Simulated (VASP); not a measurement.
# Ta16Cu in VASP: single point with PBE+D3(BJ)

Aim: the single point of Ta16Cu with PBE+D3(BJ).

All numbers are computed with VASP 6.6.1; they aren't measurements. Logs are shortened: lines on timing, memory, paths and dates and some standing lists are left out, and cuts for length are marked.

## 1. The cell of the first run

The cell holds a slab with vacuum, 17 atoms: a = 6.570 Å, b = 6.570 Å, c = 21.910 Å, α = 90.00°, β = 90.00°, γ = 90.00°.

## 2. Single point, PBE+D3(BJ)

Contents of INCAR:

```
SYSTEM = Ta16Cu
PREC = Accurate ; ENCUT = 480
EDIFF = 1E-6 ; ISMEAR = 0
SIGMA = 0.1 ; LREAL = .False.
LASPH = .True. ; NELM = 300
ALGO = Normal ; ISIF = 2
LWAVE = .False. ; LCHARG = .True.
LDIPOL = .True. ; IDIPOL = 3
DIPOL = 0.5 0.5 0.308 ; GGA = PE
IVDW = 12 ; LVHAR = .True.
LVACPOTAV = .True. ; NBANDS = 108
GGA_COMPAT = .False. ; NELMDL = -8
AMIX = 0.1 ; BMIX = 1E-4
AMIX_MAG = 0.4 ; BMIX_MAG = 1E-4
KPAR = 4
```

Contents of KPOINTS:

```
Automatic mesh
0
Gamma
  4 4 1
  0 0 0
```

Contents of POSCAR:

```
Ta16Cu
1.0
    6.5699959905      0.0000000000      0.0000000000
    0.0000000000      6.5699959905      0.0000000000
    0.0000000000      0.0000000000     21.9099229040
Ta Cu
16 1
Direct
    0.2500000000      0.2500000000      0.1825656812
    0.2500000000      0.7500000000      0.1825656812
    0.7500000000      0.2500000000      0.1825656812
    0.7500000000      0.7500000000      0.1825656812
    0.0000000000      0.0000000000      0.2575316683
    0.0000000000      0.5000000000      0.2575316683
    0.5000000000      0.0000000000      0.2575316683
    0.5000000000      0.5000000000      0.2575316683
    0.2500000000      0.2500000000      0.3326484497
    0.2500000000      0.7500000000      0.3326484497
    0.7500000000      0.2500000000      0.3326484497
    0.7500000000      0.7500000000      0.3326484497
    0.0000000000      0.0000000000      0.4020973941
    0.0000000000      0.5000000000      0.4020973941
    0.5000000000      0.0000000000      0.4020973941
    0.5000000000      0.5000000000      0.4020973941
    0.1250000000      0.1250000000      0.5435857970
```

Potentials or basis: VASP PAW PBE potentials, release 64 (Ta_pv, Cu).

Started as:

```bash
$ cat potpaw_PBE.64/Ta_pv/POTCAR potpaw_PBE.64/Cu/POTCAR > POTCAR
$ mpirun -np 4 vasp_std > vasp.out
```

OUTCAR:

```text
SYSTEM = Ta16Cu
   PREC = Accurate
   ENCUT = 480
   EDIFF = 1E-6
   ISMEAR = 0
   LREAL = .False.
   LASPH = .True.
   NELM = 300
   ISIF = 2
   GGA = PE
   IVDW = 12
   NELMDL = -8
   AMIX = 0.1
   AMIX_MAG = 0.4
 IVDW          = 12

 ion  position               nearest neighbor table
   1  0.250  0.250  0.183-   5 2.84   6 2.84   7 2.84   8 2.84   2 3.28   3 3.28   2 3.28   3 3.28
                             9 3.29
   2  0.250  0.750  0.183-   5 2.84   6 2.84   7 2.84   8 2.84   1 3.28   4 3.28   1 3.28   4 3.28
                            10 3.29
   3  0.750  0.250  0.183-   5 2.84   6 2.84   7 2.84   8 2.84   1 3.28   4 3.28   4 3.28   1 3.28
                            11 3.29
   4  0.750  0.750  0.183-   5 2.84   6 2.84   7 2.84   8 2.84   2 3.28   3 3.28   3 3.28   2 3.28
                            12 3.29
   5  0.000  0.000  0.258-   1 2.84   2 2.84   3 2.84   4 2.84   9 2.85  10 2.85  11 2.85  12 2.85
                            13 3.17   7 3.28   6 3.28   6 3.28   7 3.28
   6  0.000  0.500  0.258-   1 2.84   2 2.84   3 2.84   4 2.84   9 2.85  10 2.85  11 2.85  12 2.85
                            14 3.17   8 3.28   5 3.28   5 3.28   8 3.28
   7  0.500  0.000  0.258-   1 2.84   2 2.84   3 2.84   4 2.84   9 2.85  10 2.85  11 2.85  12 2.85
                            15 3.17   8 3.28   5 3.28   8 3.28   5 3.28
   8  0.500  0.500  0.258-   1 2.84   2 2.84   3 2.84   4 2.84   9 2.85  10 2.85  11 2.85  12 2.85
                            16 3.17   7 3.28   6 3.28   7 3.28   6 3.28
   9  0.250  0.250  0.333-  13 2.78  14 2.78  15 2.78  16 2.78   5 2.85   6 2.85   7 2.85   8 2.85
                            10 3.28  11 3.28  10 3.28  11 3.28   1 3.29
  10  0.250  0.750  0.333-  13 2.78  14 2.78  15 2.78  16 2.78   5 2.85   6 2.85   7 2.85   8 2.85
                             9 3.28  12 3.28   9 3.28  12 3.28   2 3.29
  11  0.750  0.250  0.333-  13 2.78  14 2.78  15 2.78  16 2.78   5 2.85   6 2.85   7 2.85   8 2.85
                             9 3.28  12 3.28  12 3.28   9 3.28   3 3.29
  12  0.750  0.750  0.333-  13 2.78  14 2.78  15 2.78  16 2.78   5 2.85   6 2.85   7 2.85   8 2.85
                            10 3.28  11 3.28  11 3.28  10 3.28   4 3.29
  13  0.000  0.000  0.402-   9 2.78  10 2.78  11 2.78  12 2.78   5 3.17  14 3.28  15 3.28  14 3.28
                            15 3.28
  14  0.000  0.500  0.402-   9 2.78  10 2.78  11 2.78  12 2.78   6 3.17  13 3.28  16 3.28  13 3.28
                            16 3.28
  15  0.500  0.000  0.402-   9 2.78  10 2.78  11 2.78  12 2.78   7 3.17  13 3.28  16 3.28  16 3.28
                            13 3.28
  16  0.500  0.500  0.402-   9 2.78  10 2.78  11 2.78  12 2.78   8 3.17  14 3.28  15 3.28  15 3.28
                            14 3.28
  17  0.125  0.125  0.544-

  LATTYP: Found a simple tetragonal cell.
 ALAT       =     6.5699959905
 C/A-ratio  =     3.3348457040

  Lattice vectors:

 A1 = (   6.5699959905,   0.0000000000,   0.0000000000)
 A2 = (   0.0000000000,   6.5699959905,   0.0000000000)
 A3 = (   0.0000000000,   0.0000000000,  21.9099229040)

Analysis of symmetry for initial positions (statically):
=====================================================================
 Subroutine PRICEL returns:
 Original cell was already a primitive cell.

 Routine SETGRP: Setting up the symmetry group for a
 simple tetragonal supercell.

 Subroutine GETGRP returns: Found  2 space group operations
 (whereof  2 operations were pure point group operations)
 out of a pool of 16 trial point group operations.

The static configuration has the point symmetry C_1h.

Analysis of symmetry for dynamics (positions and initial velocities):
=====================================================================
 Subroutine PRICEL returns:
 Original cell was already a primitive cell.

 Routine SETGRP: Setting up the symmetry group for a
 simple tetragonal supercell.

 Subroutine GETGRP returns: Found  2 space group operations
 (whereof  2 operations were pure point group operations)
 out of a pool of 16 trial point group operations.

The dynamic configuration has the point symmetry C_1h.

 Subroutine INISYM returns: Found  2 space group operations
 (whereof  2 operations are pure point group operations),
 and found     1 'primitive' translations

----------------------------------------------------------------------------------------

                                     Primitive cell

  volume of cell :     945.7385

  direct lattice vectors                    reciprocal lattice vectors
     6.569995990  0.000000000  0.000000000     0.152207094  0.000000000  0.000000000
     0.000000000  6.569995990  0.000000000     0.000000000  0.152207094  0.000000000
     0.000000000  0.000000000 21.909922904     0.000000000  0.000000000  0.045641420

  length of vectors
     6.569995990  6.569995990 21.909922904     0.152207094  0.152207094  0.045641420

  position of ions in fractional coordinates (direct lattice)
     0.250000000  0.250000000  0.182565681
     0.250000000  0.750000000  0.182565681
     0.750000000  0.250000000  0.182565681
     0.750000000  0.750000000  0.182565681
     0.000000000  0.000000000  0.257531668
     0.000000000  0.500000000  0.257531668
[... 9 lines left out ...]
     0.500000000  0.500000000  0.402097394
     0.125000000  0.125000000  0.543585797

  ion indices of the primitive-cell ions
   primitive index   ion index
                 1           1
                 2           2
                 3           3
                 4           4
                 5           5
                 6           6
[... 9 lines left out ...]
                16          16
                17          17

----------------------------------------------------------------------------------------

 KPOINTS: Automatic mesh

Automatic generation of k-mesh.
 Grid dimensions read from file:
 generate k-points for:    4    4    1

 Generating k-lattice:

  Cartesian coordinates                     Fractional coordinates (reciprocal lattice)
     0.038051774  0.000000000  0.000000000     0.250000000  0.000000000  0.000000000
     0.000000000  0.038051774  0.000000000     0.000000000  0.250000000  0.000000000
     0.000000000  0.000000000  0.045641420     0.000000000  0.000000000  1.000000000

  Length of vectors
     0.038051774  0.038051774  0.045641420

  Shift w.r.t. Gamma in fractional coordinates (k-lattice)
     0.000000000  0.000000000  0.000000000

 Subroutine IBZKPT returns following result:
 ===========================================

 Found      7 irreducible k-points:

 Following reciprocal coordinates:
            Coordinates               Weight
  0.000000  0.000000  0.000000      1.000000
  0.250000  0.000000  0.000000      4.000000
  0.500000  0.000000  0.000000      2.000000
  0.250000  0.250000  0.000000      2.000000
 -0.250000  0.250000  0.000000      2.000000
  0.500000  0.250000  0.000000      4.000000
  0.500000  0.500000  0.000000      1.000000
   k-points           NKPTS =      7   k-points in BZ     NKDIM =      7   number of bands    NBANDS=    108
   number of dos      NEDOS =    301   number of ions     NIONS =     17
   total plane-waves  NPLWV = 368640
   dimension x,y,z NGX =    48 NGY =   48 NGZ =  160
   dimension x,y,z NGXF=    96 NGYF=   96 NGZF=  320
   ions per type =              16   1
   NGX,Y,Z   is equivalent  to a cutoff of  12.15, 12.15, 12.14 a.u.
   NGXF,Y,Z  is equivalent  to a cutoff of  24.29, 24.29, 24.28 a.u.
 SYSTEM =  Ta16Cu
   PREC   = accura    normal or accurate (medium, high low for compatibility)
   ISTART =      0    job   : 0-new  1-cont  2-samecut
   ICHARG =      2    charge: 1-file 2-atom 10-const
   ISPIN  =      1    spin polarized calculation?
   LNONCOLLINEAR =      F non collinear calculations
   LSORBIT =      F    spin-orbit coupling
   LASPH  =      T    aspherical Exc in radial PAW
   ENCUT  =  480.0 eV  35.28 Ry    5.94 a.u.  11.74 11.74 39.14*2*pi/ulx,y,z
   NELM   =    300;   NELMIN=  2; NELMDL= -8     # of ELM steps
   EDIFF  = 0.1E-05   stopping-criterion for ELM
   LREAL  =      F    real-space projection
   EDIFFG = 0.1E-04   stopping-criterion for IOM
   NSW    =      0    number of steps for IOM
   IBRION =     -1    ionic relax: 0-MD 1-quasi-New 2-CG
   NFREE  =      0    steps in history (QN), initial steepest desc. (CG)
   ISIF   =      2    stress and relaxation
   ISYM   =      2    0-nonsym 1-usesym 2-fastsym
   POTIM  = 0.5000    time-step for ionic-motion
   TEBEG  =    0.0;   TEEND  =   0.0 temperature during run
   PSTRESS=    0.0 pullay stress
   NELECT =     187.0000    total number of electrons
   NUPDOWN=      -1.0000    fix difference up-down
   EMIN   =  10.00;   EMAX   =-10.00  energy-range for DOS
   EFERMI =   0.00;   METHOD = LEGACY
   ISMEAR =     0;   SIGMA  =   0.10  broadening in eV -4-tet -1-fermi 0-gaus
   EFERMI_NEDOS =   21; number of points for ismear=-14 and -15
   IALGO  =     38    algorithm
   IMIX   =      4    mixing-type and parameters
     AMIX     =   0.10;   BMIX     =  0.00
     AMIX_MAG =   0.40;   BMIX_MAG =  0.00
  volume/ion in A,a.u.               =      55.63       375.42
  Fermi-wavevector in a.u.,A,eV,Ry     =   0.953744  1.802314 12.376227  0.909627
  Thomas-Fermi vector in A             =   2.082427
   LORBIT       =      0    0 simple, 1 ext, 2 COOP (PROOUT), +10 PAW based schemes
   GGA     = PE    functional components
   LHFCALC =     F    Hartree Fock is set to
   AEXX    =    0.0000 exact exchange contribution
   IVDW    =    12    specifies the selected vdW correction
   LEPSILON=     F    determine dielectric tensor
   LRPA    =     F    only Hartree local field effects (RPA)
 non-spin polarized calculation
 Gauss-broadening in eV      SIGMA  =   0.10
  energy-cutoff  :      480.00
  volume of cell :      945.74
 maximum number of plane-waves:     22611
 NGX is ok and might be reduce to    48

 dipolmoment           0.000000      0.000000    -28.900942 electrons x Angstroem

 dipolmoment           0.000000      0.000000     -0.019806 electrons x Angstroem

 number of electron     186.9999996 magnetization

 dipolmoment           0.000000      0.000000      0.035525 electrons x Angstroem

 Free energy of the ion-electron system (eV)
  ---------------------------------------------------
  ext. energy  EPLUGINS =         0.00000000
  ---------------------------------------------------
  free energy    TOTEN  =      -176.05858376 eV

  energy without entropy =     -175.98157315  energy(sigma->0) =     -176.02007845

 E-fermi :  -0.7665     XC(G=0):  -5.2403

 val. band max:       -0.8114540476   @ k =   0.0000   0.0000   0.0000
 cond. band min:      -0.7462888818   @ k =   0.2500   0.0000   0.0000
 fundamental gap:      0.0651651658
 Fermi energy:        -0.7664691463

 k-point     1 :       0.0000    0.0000    0.0000
  band No.  band energies     occupation
      1     -35.7568      2.00000
      2     -35.7492      2.00000
      3     -35.7391      2.00000
      4     -35.7390      2.00000
      5     -35.7337      2.00000
      6     -35.7327      2.00000
[... 97 lines left out ...]
    104       0.4444      0.00000
    105       0.5870      0.00000

 k-point     2 :       0.2500    0.0000    0.0000
  band No.  band energies     occupation
      1     -35.7402      2.00000
      2     -35.7264      2.00000
      3     -35.7247      2.00000
      4     -35.7189      2.00000
      5     -35.7161      2.00000
      6     -35.7095      2.00000
[... 532 lines left out ...]
 k-point     7 :       0.5000    0.5000    0.0000
  band No.  band energies     occupation
      1     -35.6919      2.00000
      2     -35.6883      2.00000
      3     -35.6873      2.00000
      4     -35.6823      2.00000
      5     -35.6252      2.00000
      6     -35.6239      2.00000
[... 97 lines left out ...]
    104      -0.3019      0.00000
    105      -0.2820      0.00000
 [bands above 105 left out]

------------------------ aborting loop because EDIFF is reached ----------------------------------------

 Edisp (eV)   -6.85816

 E8    (eV) :    -3.7223

  FORCE on cell =-STRESS in cart. coord.  units (eV):
  Direction    XX          YY          ZZ          XY          YZ          ZX
  --------------------------------------------------------------------------------------
  -------------------------------------------------------------------------------------
  Total     -19.47313   -19.47313    -7.48699     0.03747    -0.18820    -0.18820
  in kB     -32.98946   -32.98946   -12.68372     0.06348    -0.31883    -0.31883
  external pressure =      -26.22 kB  Pullay stress =        0.00 kB

 VOLUME and BASIS-vectors are now :
 -----------------------------------------------------------------------------
  energy-cutoff  :      480.00
  volume of cell :      945.74
      direct lattice vectors                 reciprocal lattice vectors
     6.569995990  0.000000000  0.000000000     0.152207094  0.000000000  0.000000000
     0.000000000  6.569995990  0.000000000     0.000000000  0.152207094  0.000000000
     0.000000000  0.000000000 21.909922904     0.000000000  0.000000000  0.045641420

 POSITION                                       TOTAL-FORCE (eV/Angst)
 -----------------------------------------------------------------------------------
      1.64250      1.64250      4.00000        -0.000927     -0.000927      0.532479
      1.64250      4.92750      4.00000         0.018905     -0.002607      0.497447
      4.92750      1.64250      4.00000        -0.002607      0.018905      0.497447
      4.92750      4.92750      4.00000        -0.015793     -0.015793      0.456861
      0.00000      0.00000      5.64250         0.026438      0.026438     -0.599785
      0.00000      3.28500      5.64250         0.024712     -0.026462     -0.516409
[... 9 lines left out ...]
      3.28500      3.28500      8.80992        -0.060889     -0.060889     -0.138465
      0.82125      0.82125     11.90992        -0.069402     -0.069402     -1.443754
 -----------------------------------------------------------------------------------
    total drift:                               -0.000211     -0.000211     -0.002946

  FREE ENERGIE OF THE ION-ELECTRON SYSTEM (eV)
  ---------------------------------------------------
  free  energy   TOTEN  =      -182.9167414149 eV

  energy  without entropy=     -182.8397308055  energy(sigma->0) =     -182.87823611

 vacuum level on the upper side and lower side of the slab         3.454         3.306
```

Run time: 86 min. Hardware: 4 MPI ranks of Intel Xeon Platinum 8375C at 2.90GHz (Ice Lake), shared host; peak memory 1 GiB.

What came out:

```yaml
Free_energy: -182.9167 eV
Largest_force: 1.447 eV/Å
Band_gap_on_the_k_mesh: zero (an odd number of electrons rules out a gap without spin polarisation)
Dispersion_energy_per_atom: -0.403 eV
```

Forces on the atoms (eV/Å):
```
Ta  -0.001 -0.001  0.532
Ta   0.019 -0.003  0.497
Ta  -0.003  0.019  0.497
Ta  -0.016 -0.016  0.457
Ta   0.026  0.026 -0.600
Ta   0.025 -0.026 -0.516
Ta  -0.026  0.025 -0.516
Ta  -0.023 -0.023 -0.497
Ta   0.009  0.009 -0.198
Ta  -0.006  0.002  0.014
Ta   0.002 -0.006  0.014
Ta  -0.025 -0.025  0.097
Ta   0.261  0.261  1.153
Ta   0.118 -0.230  0.323
Ta  -0.230  0.118  0.323
Ta  -0.061 -0.061 -0.138
Cu  -0.069 -0.069 -1.444
```

Caveat: spin-orbit coupling is left out, which moves the levels of the heavy elements.

The gap in the log of VASP goes by the Fermi energy; the results here count the filled bands.